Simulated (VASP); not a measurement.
# Cr (Im-3m) in VASP: a series of runs

Cr is run at these levels: BLYP; tasks: single point.

Program: VASP 6.6.1. These are calculated values, not measurements. Logs are shortened: lines on timing, memory, paths and dates and some standing lists are left out, and cuts for length are marked.

**1. The cell of the first run**

The structure is cubic, space group Im-3m (No. 229). Conventional cell: a = 2.840 Å, b = 2.840 Å, c = 2.840 Å, α = 90.00°, β = 90.00°, γ = 90.00°. Within 3.2 Å of Cr (site symmetry m-3m) lie 14 Cr at 2.46 to 2.84 Å.

**2. Single point, BLYP (volume scaled by 0.96)**

Input file INCAR:

```
SYSTEM = Cr
PREC = Accurate ; ENCUT = 520
EDIFF = 1E-6 ; ISMEAR = -1
SIGMA = 0.1 ; LREAL = .False.
LASPH = .True. ; NELM = 80
ALGO = Normal ; ISIF = 2
LWAVE = .False. ; LCHARG = .False.
GGA = B5 ; ALDAX = 1.0
AGGAX = 1.0 ; AGGAC = 1.0
ALDAC = 0.0 ; NBANDS = 12
```

Input file KPOINTS:

```
regular mesh
0
Gamma
  25 25 25
  0 0 0
```

Input file POSCAR:

```
Cr
1.0
   -1.4202015527      1.4202015527      1.4202015527
    1.4202015527     -1.4202015527      1.4202015527
    1.4202015527      1.4202015527     -1.4202015527
Cr
1
Direct
    0.0000000000      0.0000000000      0.0000000000
```

Potentials or basis: VASP PAW PBE potentials, release 64 (Cr_pv).

Launch:

```sh
$ cat potpaw_PBE.64/Cr_pv/POTCAR > POTCAR
$ mpirun -np 1 vasp_std > vasp.out
```

OUTCAR:

```text
SYSTEM = Cr
   PREC = Accurate
   ENCUT = 520
   EDIFF = 1E-6
   ISMEAR = -1
   LREAL = .False.
   LASPH = .True.
   NELM = 80
   ISIF = 2
   GGA = B5

 ion  position               nearest neighbor table
   1  0.000  0.000  0.000-

  LATTYP: Found a body centered cubic cell.
 ALAT       =     2.8404031054

  Lattice vectors:

 A1 = (  -1.4202015527,   1.4202015527,   1.4202015527)
 A2 = (   1.4202015527,  -1.4202015527,   1.4202015527)
 A3 = (   1.4202015527,   1.4202015527,  -1.4202015527)

Analysis of symmetry for initial positions (statically):
=====================================================================
 Subroutine PRICEL returns:
 Original cell was already a primitive cell.

 Routine SETGRP: Setting up the symmetry group for a
 body centered cubic supercell.

 Subroutine GETGRP returns: Found 48 space group operations
 (whereof 48 operations were pure point group operations)
 out of a pool of 48 trial point group operations.

The static configuration has the point symmetry O_h .

Analysis of symmetry for dynamics (positions and initial velocities):
=====================================================================
 Subroutine PRICEL returns:
 Original cell was already a primitive cell.

 Routine SETGRP: Setting up the symmetry group for a
 body centered cubic supercell.

 Subroutine GETGRP returns: Found 48 space group operations
 (whereof 48 operations were pure point group operations)
 out of a pool of 48 trial point group operations.

The dynamic configuration has the point symmetry O_h .

 Subroutine INISYM returns: Found 48 space group operations
 (whereof 48 operations are pure point group operations),
 and found     1 'primitive' translations

----------------------------------------------------------------------------------------

                                     Primitive cell

  volume of cell :      11.4580

  direct lattice vectors                    reciprocal lattice vectors
    -1.420201553  1.420201553  1.420201553     0.000000000  0.352062705  0.352062705
     1.420201553 -1.420201553  1.420201553     0.352062705  0.000000000  0.352062705
     1.420201553  1.420201553 -1.420201553     0.352062705  0.352062705  0.000000000

  length of vectors
     2.459861246  2.459861246  2.459861246     0.497891852  0.497891852  0.497891852

  position of ions in fractional coordinates (direct lattice)
     0.000000000  0.000000000  0.000000000

  ion indices of the primitive-cell ions
   primitive index   ion index
                 1           1

----------------------------------------------------------------------------------------

 KPOINTS: regular mesh

Automatic generation of k-mesh.
 Grid dimensions read from file:
 generate k-points for:   25   25   25

 Generating k-lattice:

  Cartesian coordinates                     Fractional coordinates (reciprocal lattice)
     0.000000000  0.014082508  0.014082508     0.040000000  0.000000000  0.000000000
     0.014082508  0.000000000  0.014082508     0.000000000  0.040000000  0.000000000
     0.014082508  0.014082508  0.000000000     0.000000000  0.000000000  0.040000000

  Length of vectors
     0.019915674  0.019915674  0.019915674

  Shift w.r.t. Gamma in fractional coordinates (k-lattice)
     0.000000000  0.000000000  0.000000000

 Subroutine IBZKPT returns following result:
 ===========================================

 Found    455 irreducible k-points:

 Following reciprocal coordinates:
            Coordinates               Weight
  0.000000  0.000000  0.000000      1.000000
  0.040000  0.000000  0.000000     12.000000
  0.080000  0.000000  0.000000     12.000000
  0.120000  0.000000  0.000000     12.000000
  0.160000  0.000000  0.000000     12.000000
  0.200000  0.000000  0.000000     12.000000
[... 16 lines left out ...]
  0.400000  0.040000  0.000000     48.000000
  0.440000  0.040000  0.000000     48.000000
 [... further k-points ...]
   k-points           NKPTS =    455   k-points in BZ     NKDIM =    455   number of bands    NBANDS=     12
   number of dos      NEDOS =    301   number of ions     NIONS =      1
   total plane-waves  NPLWV =   5832
   dimension x,y,z NGX =    18 NGY =   18 NGZ =   18
   dimension x,y,z NGXF=    36 NGYF=   36 NGZF=   36
   ions per type =               1
   NGX,Y,Z   is equivalent  to a cutoff of  12.17, 12.17, 12.17 a.u.
   NGXF,Y,Z  is equivalent  to a cutoff of  24.33, 24.33, 24.33 a.u.
 SYSTEM =  Cr
   PREC   = accura    normal or accurate (medium, high low for compatibility)
   ISTART =      0    job   : 0-new  1-cont  2-samecut
   ICHARG =      2    charge: 1-file 2-atom 10-const
   ISPIN  =      1    spin polarized calculation?
   LNONCOLLINEAR =      F non collinear calculations
   LSORBIT =      F    spin-orbit coupling
   LASPH  =      T    aspherical Exc in radial PAW
   ENCUT  =  520.0 eV  38.22 Ry    6.18 a.u.   4.57  4.57  4.57*2*pi/ulx,y,z
   NELM   =     80;   NELMIN=  2; NELMDL= -5     # of ELM steps
   EDIFF  = 0.1E-05   stopping-criterion for ELM
   LREAL  =      F    real-space projection
   EDIFFG = 0.1E-04   stopping-criterion for IOM
   NSW    =      0    number of steps for IOM
   IBRION =     -1    ionic relax: 0-MD 1-quasi-New 2-CG
   NFREE  =      0    steps in history (QN), initial steepest desc. (CG)
   ISIF   =      2    stress and relaxation
   ISYM   =      2    0-nonsym 1-usesym 2-fastsym
   POTIM  = 0.5000    time-step for ionic-motion
   TEBEG  =    0.0;   TEEND  =   0.0 temperature during run
   PSTRESS=    0.0 pullay stress
   NELECT =      12.0000    total number of electrons
   NUPDOWN=      -1.0000    fix difference up-down
   EMIN   =  10.00;   EMAX   =-10.00  energy-range for DOS
   EFERMI =   0.00;   METHOD = LEGACY
   ISMEAR =    -1;   SIGMA  =   0.10  broadening in eV -4-tet -1-fermi 0-gaus
   EFERMI_NEDOS =   21; number of points for ismear=-14 and -15
   IALGO  =     38    algorithm
   IMIX   =      4    mixing-type and parameters
     AMIX     =   0.40;   BMIX     =  1.00
     AMIX_MAG =   1.60;   BMIX_MAG =  1.00
  volume/ion in A,a.u.               =      11.46        77.32
  Fermi-wavevector in a.u.,A,eV,Ry     =   1.662514  3.141696 37.605853  2.763952
  Thomas-Fermi vector in A             =   2.749391
   LORBIT       =      0    0 simple, 1 ext, 2 COOP (PROOUT), +10 PAW based schemes
   GGA     = B5    functional components
   LHFCALC =     F    Hartree Fock is set to
   AEXX    =    0.0000 exact exchange contribution
   IVDW    =     0    specifies the selected vdW correction
   LEPSILON=     F    determine dielectric tensor
   LRPA    =     F    only Hartree local field effects (RPA)
 non-spin polarized calculation
  energy-cutoff  :      520.00
  volume of cell :       11.46
 maximum number of plane-waves:       321
   NGX =  9   NGY =  9   NGZ =  9

 number of electron      11.9999999 magnetization

 Free energy of the ion-electron system (eV)
  ---------------------------------------------------
  ext. energy  EPLUGINS =         0.00000000
  ---------------------------------------------------
  free energy    TOTEN  =        -8.31601893 eV

  energy without entropy =       -8.29008316  energy(sigma->0) =       -8.30305105

 E-fermi :  11.5686     XC(G=0): -13.1454

 val. band max:       11.5611414784   @ k =   0.4000   0.0800   0.0800
 cond. band min:      11.5737133429   @ k =   0.1600   0.0400  -0.0000
 fundamental gap:      0.0125718644
 Fermi energy:        11.5685841801

 k-point     1 :       0.0000    0.0000    0.0000
  band No.  band energies     occupation
      1     -31.0020      2.00000
      2     -31.0020      2.00000
      3     -31.0020      2.00000
      4       3.8951      2.00000
      5      10.5948      1.99988
      6      10.5948      1.99988
      7      10.5948      1.99988
      8      12.7275      0.00002
      9      12.7275      0.00002
     10      18.3730      0.00000
     11      34.1566      0.00000
     12      34.1566      0.00000

 k-point     2 :       0.0400    0.0000    0.0000
  band No.  band energies     occupation
      1     -31.0177      2.00000
      2     -31.0068      2.00000
      3     -31.0021      2.00000
      4       3.9665      2.00000
      5      10.5674      1.99991
      6      10.5913      1.99989
      7      10.6431      1.99981
      8      12.6956      0.00003
      9      12.7293      0.00002
     10      18.3730      0.00000
     11      33.9972      0.00000
     12      34.1423      0.00000

 k-point     3 :       0.0800    0.0000    0.0000
  band No.  band energies     occupation
      1     -31.0635      2.00000
      2     -31.0209      2.00000
      3     -31.0024      2.00000
      4       4.1775      2.00000
      5      10.4876      1.99996
      6      10.5769      1.99990
      7      10.7866      1.99920
      8      12.6106      0.00006
      9      12.7352      0.00002
     10      18.3730      0.00000
     11      33.5277      0.00000
     12      34.0687      0.00000
[... 286 lines left out ...]
 k-point    23 :       0.4000    0.0400    0.0000
  band No.  band energies     occupation
      1     -31.8922      2.00000
      2     -31.2870      2.00000
      3     -31.0140      2.00000
      4       7.2238      2.00000
      5       9.1470      2.00000
      6      11.9341      0.05042
      7      12.6954      0.00003
      8      13.1318      0.00000
      9      14.2369      0.00000
     10      18.3730      0.00000
     11      22.7929      0.00000
     12      29.2380      0.00000

 k-point    24 :       0.4400    0.0400    0.0000
  band No.  band energies     occupation
      1     -31.9333      2.00000
      2     -31.3010      2.00000
      3     -31.0143      2.00000
      4       7.2094      2.00000
      5       9.0840      2.00000
      6      12.3566      0.00076
      7      12.7146      0.00002
      8      13.2544      0.00000
      9      14.4997      0.00000
     10      18.3730      0.00000
     11      21.9638      0.00000
     12      28.9867      0.00000

 [... further k-points ...]
[... 5 lines left out ...]
  --------------------------------------------------------------------------------------
  -------------------------------------------------------------------------------------
  Total        0.7387646      0.7387646      0.7387646      0.0000000      0.0000000      0.0000000
  in kB      103.3015153    103.3015153    103.3015153      0.0000000      0.0000000      0.0000000
  external PRESSURE =     103.3015153 kB  Pullay stress =       0.0000000 kB

 VOLUME and BASIS-vectors are now :
 -----------------------------------------------------------------------------
  energy-cutoff  :      520.00
  volume of cell :       11.46
      direct lattice vectors                 reciprocal lattice vectors
    -1.420201553  1.420201553  1.420201553     0.000000000  0.352062705  0.352062705
     1.420201553 -1.420201553  1.420201553     0.352062705  0.000000000  0.352062705
     1.420201553  1.420201553 -1.420201553     0.352062705  0.352062705  0.000000000

 POSITION                                       TOTAL-FORCE (eV/Angst)
 -----------------------------------------------------------------------------------
      0.00000      0.00000      0.00000         0.000000      0.000000     -0.000000
 -----------------------------------------------------------------------------------
    total drift:                                0.000000     -0.000000      0.000000

  FREE ENERGIE OF THE ION-ELECTRON SYSTEM (eV)
  ---------------------------------------------------
  free  energy   TOTEN  =        -8.3160189298 eV

  energy  without entropy=       -8.2900831639  energy(sigma->0) =       -8.30305105
```

Wall time 19 s (1 thread of Intel Xeon 6975P-C (Granite Rapids), shared host); peak memory 0.16 GiB.

Results:

| Item | Value |
| --- | --- |
| Free energy | -8.3160 eV |
| Pressure | 10.3 GPa |
| Band gap on the k mesh | zero (band 6 reaches 13.94 eV, above the bottom of band 7 at 10.59 eV) |

Levels at points of the mesh, in eV from the Fermi level:
```
           k point  band 2  band 3  band 4  band 5  band 6  band 7  band 8  band 9  band 10  band 11
(0.00, 0.00, 0.00)  -42.57  -42.57   -7.67   -0.97   -0.97   -0.97    1.16    1.16     6.80    22.59
```

Caveat: the cell differs from its parent crystal (volume scaled by 0.96); the PAW data sets were made with another functional, which shifts forces and pressure a little; the run has no spin polarisation. Spin polarisation is off, so any magnetic state and its effect on volume and gap are missing.

**3. Single point, BLYP**

This run uses another cell than the first one, of 11.94 Å³/atom, 1.042 times its volume.

Input file INCAR:

```
AGGAC    = 1.0          
AGGAX    = 1.0          
ALDAC    = 0.0          
ALDAX    = 1.0          
ALGO     = Normal         # electronic algorithm
EDIFF    = 1E-6           # SCF threshold, eV
ENCUT    = 520            # plane-wave cutoff, eV
GGA      = B5             # functional
ISIF     = 2              # what is computed and relaxed
ISMEAR   = -1             # smearing method
LASPH    = True           # aspherical terms in the spheres
LCHARG   = False          # write CHGCAR
LREAL    = False          # projectors in reciprocal space
LWAVE    = False          # write WAVECAR
NBANDS   = 12             # bands
NELM     = 80             # most SCF steps
PREC     = Accurate       # precision mode
SIGMA    = 0.1            # smearing width, eV
```

Input file KPOINTS:

```
k-points
0
Gamma
  25 25 25
```

Input file POSCAR:

```
Cr
1.0
   -1.4396587864      1.4396587864      1.4396587864
    1.4396587864     -1.4396587864      1.4396587864
    1.4396587864      1.4396587864     -1.4396587864
Cr
1
Direct
    0.0000000000      0.0000000000      0.0000000000
```

Potentials or basis: VASP PAW PBE potentials, release 64 (Cr_pv).

Launch:

```sh
$ cat potpaw_PBE.64/Cr_pv/POTCAR > POTCAR
$ mpirun -np 1 vasp_std > vasp.out
```

It took 22 s on 1 thread of Intel Xeon 6975P-C (Granite Rapids), shared host; peak memory 0.17 GiB.

The run converged. Its results:

```
Free energy            : -8.3309 eV
Pressure               : -0.1 GPa
Band gap on the k mesh : zero (band 6 reaches 13.23 eV, above the bottom of band 7 at 10.07 eV)
```

Levels at points of the mesh, in eV from the Fermi level:
| k point | band 2 | band 3 | band 4 | band 5 | band 6 | band 7 | band 8 | band 9 | band 10 | band 11 |
| --- | --- | --- | --- | --- | --- | --- | --- | --- | --- | --- |
| (0.00, 0.00, 0.00) | -42.61 | -42.61 | -7.53 | -0.92 | -0.92 | -0.92 | 1.11 | 1.11 | 6.78 | 22.28 |

Caveat: the PAW data sets were made with another functional, which shifts forces and pressure a little; the run has no spin polarisation. Spin polarisation is off, so any magnetic state and its effect on volume and gap are missing.

**4. Single point, BLYP (volume scaled by 1.04)**

Input file INCAR:

```
SYSTEM = Cr
AGGAC    = 1.0          
AGGAX    = 1.0          
ALDAC    = 0.0          
ALDAX    = 1.0          
ALGO     = Normal         ! electronic algorithm
EDIFF    = 1E-6           ! SCF threshold, eV
ENCUT    = 520            ! plane-wave cutoff, eV
GGA      = B5             ! functional
ISIF     = 2              ! what is computed and relaxed
ISMEAR   = -1             ! smearing method
LASPH    = .True.         ! aspherical terms in the spheres
LCHARG   = .True.         ! write CHGCAR
LELF     = .True.         ! ELF
LREAL    = .False.        ! projectors in reciprocal space
LVHAR    = .True.       
LWAVE    = .False.        ! write WAVECAR
NBANDS   = 12             ! bands
NELM     = 100            ! most SCF steps
PREC     = Accurate       ! precision mode
SIGMA    = 0.1            ! smearing width, eV
```

Input file KPOINTS:

```
k-points
0
Gamma
  25 25 25
  0 0 0
```

Input file POSCAR:

```
Cr
1.0
   -1.4586038377      1.4586038377      1.4586038377
    1.4586038377     -1.4586038377      1.4586038377
    1.4586038377      1.4586038377     -1.4586038377
Cr
1
Direct
    0.0000000000      0.0000000000      0.0000000000
```

Launch:

```sh
$ cat potpaw_PBE.64/Cr_pv/POTCAR > POTCAR
$ mpirun -np 1 vasp_std > vasp.out
```

Wall time 23 s (1 thread of Intel Xeon 6975P-C (Granite Rapids), shared host); peak memory 0.17 GiB.

It converged, with:

```yaml
Free_energy: -8.3178 eV
Pressure: -8.5 GPa
Band_gap_on_the_k_mesh: zero (band 6 reaches 12.57 eV, above the bottom of band 7 at 9.57 eV)
```

Levels at points of the mesh, in eV from the Fermi level:
```
           k point  band 3  band 4  band 5  band 6  band 7  band 8  band 9  band 10
(0.00, 0.00, 0.00)  -42.65   -7.38   -0.87   -0.87   -0.87    1.06    1.06     6.77
```

Caveat: the cell differs from its parent crystal (volume scaled by 1.04); the PAW data sets were made with another functional, which shifts forces and pressure a little; the run has no spin polarisation.

[end of part 1 of 2]
